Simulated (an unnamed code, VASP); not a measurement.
# NaC8 in VASP and in the unnamed code

File INCAR:

```
ALGO = Normal
EDIFF = 1E-6
ENCUT = 1130
GGA = PE
GGA_COMPAT = False
ISIF = 2
ISMEAR = 0
ISPIN = 2
IVDW = 12
LASPH = True
LCHARG = False
LORBIT = 11
LREAL = False
LWAVE = False
MAGMOM = 0 1 1 1 1 1 1 1 1
NBANDS = 34
NELM = 200
PREC = Accurate
SIGMA = 0.1
```

Contents of KPOINTS:

```
k-points
0
Gamma
  6 6 4
```

File POSCAR:

```
NaC8
1.0
    4.9759647000      0.0000000000      0.0000000000
   -2.4879824000      4.3093119000      0.0000000000
    0.0000000000      0.0000000000      4.4859969000
Na C
1 8
Direct
    0.0000000000      0.0000000000      0.5000000000
    0.3346970000      0.1673485000      0.0000000000
    0.3333333000      0.6666667000      0.0000000000
    0.8326515000      0.1673485000      0.0000000000
    0.8326515000      0.6653030000      0.0000000000
    0.1673485000      0.3346970000      0.0000000000
    0.1673485000      0.8326515000      0.0000000000
    0.6666667000      0.3333333000      0.0000000000
    0.6653030000      0.8326515000      0.0000000000
```

Input for the unnamed code:

```yaml
crystal:
  lattice:
    - [4.9759647, 0.0, 0.0]
    - [-2.4879824, 4.3093119, 0.0]
    - [0.0, 0.0, 4.4859969]
  atoms:
    - { symbol: Na, position: [0.0, 0.0, 0.5] }
    - { symbol: C, position: [0.334697, 0.1673485, 0.0], spin: 1.0 }
    - { symbol: C, position: [0.3333333, 0.6666667, 0.0], spin: 1.0 }
    - { symbol: C, position: [0.8326515, 0.1673485, 0.0], spin: 1.0 }
    - { symbol: C, position: [0.8326515, 0.665303, 0.0], spin: 1.0 }
    - { symbol: C, position: [0.1673485, 0.334697, 0.0], spin: 1.0 }
    - { symbol: C, position: [0.1673485, 0.8326515, 0.0], spin: 1.0 }
    - { symbol: C, position: [0.6666667, 0.3333333, 0.0], spin: 1.0 }
    - { symbol: C, position: [0.665303, 0.8326515, 0.0], spin: 1.0 }
basis:
  ecutwfc: 420
kpoints:
  mp_grid: { grid: [6, 6, 4] }
hamiltonian:
  xc: pbe
  dispersion: d3bj
scf:
  occupations: { method: gaussian, width: 0.1 }
  lower_state_search: "off"
output:
  forces: true
  stress: true
  eigenvalues: true
  populations: true
magnetization:
  spin_polarized: true
```

Alike in both runs: task single point; functional PBE; dispersion D3(BJ); k mesh 6 × 6 × 4; occupations gaussian, width 0.1 eV; collinear spin.

```csv
,VASP,unnamed code
version,VASP 6.6.1,unnamed code
potentials or method,"VASP PAW PBE potentials, release 64 (Na_sv, C)","scalar-relativistic, plane waves, PAW"
plane-wave cutoff (eV),1130,420
valence electrons in the cell,41,41
```

VASP gave:

```
gap on the k mesh at the Fermi level (eV)                     : none
pressure (GPa)                                                : 0.0
traceless stress, the component that is largest in VASP (GPa) : -0.03
rms of the force components (eV/Å)                            : 0.006
net moment per atom (μB)                                      : 0.00
```

Q: What did the unnamed code give for the same quantities?

A: gap on the k mesh at the Fermi level (eV): none; pressure (GPa): 0.2; traceless stress, the component that is largest in VASP (GPa): -0.08; rms of the force components (eV/Å): 0.008; net moment per atom (μB): 0.00.

Atom by atom the forces differ by 0.001 eV/Å (rms over components). A gap of «none» marks a metal or a gap that the smearing closes. The unnamed code's warnings: seeded moment not kept.

How long it took:

|  | VASP | unnamed code |
| --- | --- | --- |
| wall time | not given | 7.1 s |
| run on | 1 core | 4 threads |
| processor | Intel Xeon Platinum 8488C (Sapphire Rapids) | Arm Neoverse N1 |
| launch command | `mpirun -np 1 vasp_std > vasp.out` | `dft run input.yaml --threads 4 --pin off --max-ram 8192MiB --backend cpu --events-out ev --progress --plain --runs-dir out` |

Each run was timed once on a host shared with other jobs, which can slow it. A time includes anything else that the run computed. The unnamed code was a development build. These times show the scale of the cost.
